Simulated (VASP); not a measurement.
# HfB2 (P6/mmm) in VASP: notebook, part 2 of 2

VASP 6.6.1. Earlier steps stand in the parts before.

### Step 5. Single point, PBE+D4

This run uses another cell than the first one, of 9.72 Å³/atom, 0.980 times its volume.

INCAR

```
PREC     = Accurate       # precision mode
ENCUT    = 520            # plane-wave cutoff, eV
EDIFF    = 1E-6           # SCF threshold, eV
ISMEAR   = 0              # smearing method
SIGMA    = 0.05           # smearing width, eV
LREAL    = F              # projectors in reciprocal space
LASPH    = T              # aspherical terms in the spheres
NELM     = 100            # most SCF steps
ALGO     = Normal         # electronic algorithm
ISIF     = 2              # what is computed and relaxed
LWAVE    = F              # write WAVECAR
LCHARG   = F              # write CHGCAR
GGA      = PE             # functional
IVDW     = 13             # dispersion correction
NBANDS   = 15             # bands
```

KPOINTS

```
Automatic mesh
0
Gamma
  8 8 8
```

POSCAR

```
HfB2
1.0
    3.1303076501      0.0000000000      0.0000000000
   -1.5651538250      2.7109259466      0.0000000000
    0.0000000000      0.0000000000      3.4367569517
Hf B
1 2
Direct
    0.0000000000      0.0000000000      0.0000000000
    0.3333333333      0.6666666667      0.5000000000
    0.6666666667      0.3333333333      0.5000000000
```

Potentials or basis: VASP PAW PBE potentials, release 64 (Hf_pv, B).

Started as:

```sh
$ cat potpaw_PBE.64/Hf_pv/POTCAR potpaw_PBE.64/B/POTCAR > POTCAR
$ mpirun -np 1 vasp_std > vasp.out
```

OUTCAR:

```text
PREC = Accurate
   ENCUT = 520
   EDIFF = 1E-6
   ISMEAR = 0
   LREAL = F
   LASPH = T
   NELM = 100
   ISIF = 2
   GGA = PE
   IVDW = 13

 ion  position               nearest neighbor table
   1  0.000  0.000  0.000-   2 2.49   3 2.49   2 2.49   3 2.49   2 2.49   2 2.49   3 2.49   3 2.49
                             3 2.49   3 2.49   2 2.49   2 2.49
   2  0.333  0.667  0.500-   3 1.81   3 1.81   3 1.81   1 2.49   1 2.49   1 2.49   1 2.49   1 2.49
                             1 2.49
   3  0.667  0.333  0.500-   2 1.81   2 1.81   2 1.81   1 2.49   1 2.49   1 2.49   1 2.49   1 2.49
                             1 2.49

  LATTYP: Found a hexagonal cell.
 ALAT       =     3.1303076501
 C/A-ratio  =     1.0978975027

  Lattice vectors:

 A1 = (   3.1303076501,   0.0000000000,   0.0000000000)
 A2 = (  -1.5651538250,   2.7109259466,   0.0000000000)
 A3 = (   0.0000000000,   0.0000000000,   3.4367569517)

Analysis of symmetry for initial positions (statically):
=====================================================================
 Subroutine PRICEL returns:
 Original cell was already a primitive cell.

 Routine SETGRP: Setting up the symmetry group for a
 hexagonal supercell.

 Subroutine GETGRP returns: Found 24 space group operations
 (whereof 24 operations were pure point group operations)
 out of a pool of 24 trial point group operations.

The static configuration has the point symmetry D_6h.

Analysis of symmetry for dynamics (positions and initial velocities):
=====================================================================
 Subroutine PRICEL returns:
 Original cell was already a primitive cell.

 Routine SETGRP: Setting up the symmetry group for a
 hexagonal supercell.

 Subroutine GETGRP returns: Found 24 space group operations
 (whereof 24 operations were pure point group operations)
 out of a pool of 24 trial point group operations.

The dynamic configuration has the point symmetry D_6h.

 Subroutine INISYM returns: Found 24 space group operations
 (whereof 24 operations are pure point group operations),
 and found     1 'primitive' translations

----------------------------------------------------------------------------------------

                                     Primitive cell

  volume of cell :      29.1644

  direct lattice vectors                    reciprocal lattice vectors
     3.130307650  0.000000000  0.000000000     0.319457418  0.184438826  0.000000000
    -1.565153825  2.710925947  0.000000000     0.000000000  0.368877653  0.000000000
     0.000000000  0.000000000  3.436756952     0.000000000  0.000000000  0.290971987

  length of vectors
     3.130307650  3.130307650  3.436756952     0.368877653  0.368877653  0.290971987

  position of ions in fractional coordinates (direct lattice)
     0.000000000  0.000000000  0.000000000
     0.333333333  0.666666667  0.500000000
     0.666666667  0.333333333  0.500000000

  ion indices of the primitive-cell ions
   primitive index   ion index
                 1           1
                 2           2
                 3           3

----------------------------------------------------------------------------------------

 KPOINTS: Automatic mesh

Automatic generation of k-mesh.
[... 50 lines left out ...]
   total plane-waves  NPLWV =  16128
   dimension x,y,z NGX =    24 NGY =   24 NGZ =   28
   dimension x,y,z NGXF=    48 NGYF=   48 NGZF=   56
   ions per type =               1   2
   NGX,Y,Z   is equivalent  to a cutoff of  12.75, 12.75, 13.54 a.u.
   NGXF,Y,Z  is equivalent  to a cutoff of  25.49, 25.49, 27.09 a.u.
 SYSTEM =  unknown system
   PREC   = accura    normal or accurate (medium, high low for compatibility)
   ISTART =      0    job   : 0-new  1-cont  2-samecut
   ICHARG =      2    charge: 1-file 2-atom 10-const
   ISPIN  =      1    spin polarized calculation?
   LNONCOLLINEAR =      F non collinear calculations
   LSORBIT =      F    spin-orbit coupling
   LASPH  =      T    aspherical Exc in radial PAW
   ENCUT  =  520.0 eV  38.22 Ry    6.18 a.u.   5.82  5.82  6.39*2*pi/ulx,y,z
   NELM   =    100;   NELMIN=  2; NELMDL= -5     # of ELM steps
   EDIFF  = 0.1E-05   stopping-criterion for ELM
   LREAL  =      F    real-space projection
   EDIFFG = 0.1E-04   stopping-criterion for IOM
   NSW    =      0    number of steps for IOM
   IBRION =     -1    ionic relax: 0-MD 1-quasi-New 2-CG
   NFREE  =      0    steps in history (QN), initial steepest desc. (CG)
   ISIF   =      2    stress and relaxation
   ISYM   =      2    0-nonsym 1-usesym 2-fastsym
   POTIM  = 0.5000    time-step for ionic-motion
   TEBEG  =    0.0;   TEEND  =   0.0 temperature during run
   PSTRESS=    0.0 pullay stress
   NELECT =      16.0000    total number of electrons
   NUPDOWN=      -1.0000    fix difference up-down
   EMIN   =  10.00;   EMAX   =-10.00  energy-range for DOS
   EFERMI =   0.00;   METHOD = LEGACY
   ISMEAR =     0;   SIGMA  =   0.05  broadening in eV -4-tet -1-fermi 0-gaus
   EFERMI_NEDOS =   21; number of points for ismear=-14 and -15
   IALGO  =     38    algorithm
   IMIX   =      4    mixing-type and parameters
     AMIX     =   0.40;   BMIX     =  1.00
     AMIX_MAG =   1.60;   BMIX_MAG =  1.00
  volume/ion in A,a.u.               =       9.72        65.60
  Fermi-wavevector in a.u.,A,eV,Ry     =   1.340182  2.532576 24.437244  1.796087
  Thomas-Fermi vector in A             =   2.468515
   LORBIT       =      0    0 simple, 1 ext, 2 COOP (PROOUT), +10 PAW based schemes
   GGA     = PE    functional components
   LHFCALC =     F    Hartree Fock is set to
   AEXX    =    0.0000 exact exchange contribution
   IVDW    =    13    specifies the selected vdW correction
   LEPSILON=     F    determine dielectric tensor
   LRPA    =     F    only Hartree local field effects (RPA)
 non-spin polarized calculation
 Gauss-broadening in eV      SIGMA  =   0.05
  energy-cutoff  :      520.00
  volume of cell :       29.16
 maximum number of plane-waves:       800
 NGX is ok and might be reduce to    24
   NGX = 11   NGY = 11   NGZ = 13

 number of electron      15.9999999 magnetization

 Free energy of the ion-electron system (eV)
  ---------------------------------------------------
  ext. energy  EPLUGINS =         0.00000000
  ---------------------------------------------------
  free energy    TOTEN  =       -26.38289432 eV

  energy without entropy =      -26.38224680  energy(sigma->0) =      -26.38257056

 E-fermi :   7.8143     XC(G=0): -12.6860

 val. band max:        7.6847054339   @ k =   0.1250   0.0000   0.3750
 cond. band min:       7.8217561488   @ k =   0.1250   0.1250   0.2500
 fundamental gap:      0.1370507148
 Fermi energy:         7.8143275389

 k-point     1 :       0.0000    0.0000    0.0000
  band No.  band energies     occupation
      1     -22.7344      2.00000
      2     -22.2214      2.00000
      3     -22.2214      2.00000
      4      -6.0381      2.00000
      5       4.8132      2.00000
      6       4.8132      2.00000
      7       4.8174      2.00000
      8       5.1244      2.00000
      9      11.9378      0.00000
     10      11.9378      0.00000
     11      12.6718      0.00000
     12      12.6718      0.00000
     13      12.8094      0.00000
     14      12.8181      0.00000
[... 401 lines left out ...]
      2     -22.7539      2.00000
      3     -22.3628      2.00000
      4      -3.0011      2.00000
      5       0.1135      2.00000
      6       3.6448      2.00000
      7       3.8690      2.00000
      8       5.1120      2.00000
      9       9.4960      0.00000
     10      11.7179      0.00000
     11      13.1437      0.00000
     12      13.9265      0.00000
     13      15.0750      0.00000
     14      16.6594      0.00000
     15      19.5992      0.00000

 [... further k-points ...]

------------------------ aborting loop because EDIFF is reached ----------------------------------------

  DFT-D4 for vdW energy calculation

  Edisp (eV):   -0.94773

  FORCE on cell =-STRESS in cart. coord.  units (eV):
  Direction    XX          YY          ZZ          XY          YZ          ZX
  --------------------------------------------------------------------------------------
  -------------------------------------------------------------------------------------
  Total      -0.06853    -0.06853    -0.00453    -0.00000     0.00000     0.00000
  in kB      -3.76458    -3.76458    -0.24885    -0.00000     0.00000     0.00000
  external pressure =       -2.59 kB  Pullay stress =        0.00 kB

 VOLUME and BASIS-vectors are now :
 -----------------------------------------------------------------------------
  energy-cutoff  :      520.00
  volume of cell :       29.16
      direct lattice vectors                 reciprocal lattice vectors
     3.130307650  0.000000000  0.000000000     0.319457418  0.184438826  0.000000000
    -1.565153825  2.710925947  0.000000000     0.000000000  0.368877653  0.000000000
     0.000000000  0.000000000  3.436756952     0.000000000  0.000000000  0.290971987

 POSITION                                       TOTAL-FORCE (eV/Angst)
 -----------------------------------------------------------------------------------
      0.00000      0.00000      0.00000        -0.000000      0.000000     -0.000000
     -0.00000      1.80728      1.71838         0.000000      0.000000     -0.000000
      1.56515      0.90364      1.71838        -0.000000      0.000000      0.000000
 -----------------------------------------------------------------------------------
    total drift:                               -0.000000      0.000000     -0.000000

  FREE ENERGIE OF THE ION-ELECTRON SYSTEM (eV)
  ---------------------------------------------------
  free  energy   TOTEN  =       -27.3306287894 eV

  energy  without entropy=      -27.3299812662  energy(sigma->0) =      -27.33030503
```

It took 12 s on 1 thread of Intel Xeon 6975P-C, shared host; peak memory 0.16 GiB.

Results:

```
Free energy                : -27.3306 eV
Pressure                   : -0.3 GPa
Band gap on the k mesh     : zero (band 8 reaches 8.33 eV, above the bottom of band 9 at 7.82 eV)
Dispersion energy per atom : -0.316 eV
```

Stress tensor (GPa, compression positive):
```
-0.38  0.00  0.00
 0.00 -0.38  0.00
 0.00  0.00 -0.02
```

Caveat: spin-orbit coupling is left out, which moves the levels of the heavy elements; pairwise dispersion overbinds metals, which lowers pressure and volume.

### Step 6. Single point, PBE+D4 (volume scaled by 1.02)

INCAR

```
SYSTEM = HfB2
PREC = Accurate ; ENCUT = 520
EDIFF = 1E-6 ; ISMEAR = 0
SIGMA = 0.05 ; LREAL = .False.
LASPH = .True. ; NELM = 80
ALGO = Normal ; ISIF = 2
LWAVE = .False. ; LCHARG = .False.
GGA = PE ; IVDW = 13
NBANDS = 15
```

KPOINTS

```
Automatic mesh
0
Gamma
  8 8 8
  0 0 0
```

POSCAR

```
HfB2
1.0
    3.1492251774      0.0000000000      0.0000000000
   -1.5746125887      2.7273090059      0.0000000000
    0.0000000000      0.0000000000      3.4635033096
Hf B
1 2
Direct
    0.0000000000      0.0000000000      0.0000000000
    0.3333333333      0.6666666667      0.5000000000
    0.6666666667      0.3333333333      0.5000000000
```

Potentials or basis: VASP PAW PBE potentials, release 64 (Hf_pv, B).

Started as:

```sh
$ cat potpaw_PBE.64/Hf_pv/POTCAR potpaw_PBE.64/B/POTCAR > POTCAR
$ mpirun -np 1 vasp_std > vasp.out
```

It took 12 s on 1 thread of Intel Xeon 6975P-C, shared host; peak memory 0.16 GiB.

It converged, with:

```
Free energy                : -27.3208 eV
Pressure                   : -5.2 GPa
Band gap on the k mesh     : zero (band 8 reaches 8.17 eV, above the bottom of band 9 at 7.66 eV)
Dispersion energy per atom : -0.309 eV
```

Stress tensor (GPa, compression positive):
```
-5.33  0.00  0.00
 0.00 -5.33  0.00
 0.00  0.00 -5.05
```

Levels at points of the mesh, in eV from the Fermi level:
```tsv
k point	band 5	band 6	band 7	band 8	band 9	band 10	band 11	band 12
(0.00, 0.00, 0.00)	-2.95	-2.95	-2.95	-2.71	4.02	4.02	4.73	4.73
(0.50, 0.00, 0.00)	-9.06	-4.07	-3.45	-2.86	2.13	2.74	5.59	5.66
(0.00, 0.00, 0.50)	-8.34	-1.23	-1.23	0.24	0.24	1.01	1.01	2.38
(0.50, 0.00, 0.50)	-7.49	-5.00	-4.70	-2.68	3.96	4.27	6.22	7.30
```

Caveat: the cell differs from its parent crystal (volume scaled by 1.02); spin-orbit coupling is left out, which moves the levels of the heavy elements; pairwise dispersion overbinds metals, which lowers pressure and volume.

### Step 7. Overview

| level | cell | gap on the mesh (eV) | pressure (GPa) |
| --- | --- | --- | --- |
| RPBE | a = 3.146, b = 3.146, c = 3.473 Å, angles 90.0, 90.0, 120.0°, 3 atoms | none | 4.5 |
| RPBE | a = 3.126, b = 3.126, c = 3.446 Å, angles 90.0, 90.0, 120.0°, 3 atoms | none | 10.1 |
| PBE+D4 | a = 3.148, b = 3.148, c = 3.462 Å, angles 90.0, 90.0, 120.0°, 3 atoms | none | -5.0 |
| PBE+D4 | a = 3.130, b = 3.130, c = 3.437 Å, angles 90.0, 90.0, 120.0°, 3 atoms | none | -0.3 |
| PBE+D4 | a = 3.149, b = 3.149, c = 3.464 Å, angles 90.0, 90.0, 120.0°, 3 atoms | none | -5.2 |

Alike in all rows: task single point; potentials or basis VASP PAW PBE potentials, release 64 (Hf_pv, B); no spin polarisation; k mesh 8 × 8 × 8; cutoff (eV) 520; smearing gaussian 0.05 eV.

Caveats: spin-orbit coupling is left out, which moves the levels of the heavy elements; pairwise dispersion overbinds metals, which lowers pressure and volume (some runs); the PAW data sets were made with another functional, which shifts forces and pressure a little (some runs).

Total energies depend on the potentials used, so only differences within one code and one set of settings carry meaning.
